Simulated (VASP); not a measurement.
A run of VASP 6.6.1 is set up as follows.

File INCAR:

```
PREC     = Accurate       # precision mode
ENCUT    = 600            # plane-wave cutoff, eV
EDIFF    = 1E-6           # SCF threshold, eV
ISMEAR   = 0              # smearing method
SIGMA    = 0.15           # smearing width, eV
LREAL    = F              # projectors in reciprocal space
LASPH    = T              # aspherical terms in the spheres
NELM     = 120            # most SCF steps
ALGO     = Normal         # electronic algorithm
ISIF     = 2              # what is computed and relaxed
LWAVE    = F              # write WAVECAR
LCHARG   = F              # write CHGCAR
GGA      = PE             # functional
NBANDS   = 11             # bands
GGA_COMPAT= F
```

KPOINTS

```
regular mesh
0
Gamma
  5 5 3
```

The input POSCAR:

```
MgSe
1.0
    4.8293476888      0.0000000000      0.0000000000
   -2.4146738444      4.1823377822      0.0000000000
    0.0000000000      0.0000000000      4.6510078554
Mg Se
1 1
Direct
    0.0000000000      0.0000000000      0.3741194770
    0.0000000000      0.0000000000      0.8743657130
```

Potentials or basis: VASP PAW PBE potentials, release 64 (Mg, Se).

Command:

```bash
$ cat potpaw_PBE.64/Mg/POTCAR potpaw_PBE.64/Se/POTCAR > POTCAR
$ mpirun -np 1 vasp_std > vasp.out
```

(1) Predict the band gap on the k mesh.

(2) Predict the largest force.

## Answers

(1) 0.72 eV (least direct gap 0.89 eV).

(2) 0.020 eV/Å.

Caveat: the k points lie up to 0.45 Å⁻¹ apart; an odd mesh through Γ misses points on the zone boundary, where band edges can lie.

Run time: the PBE single point behind this (2 atoms in its input) took 17 s on one MPI rank of Intel Xeon Platinum 8259CL (Skylake/Cascade Lake). The host was shared with other jobs, which can slow a run.
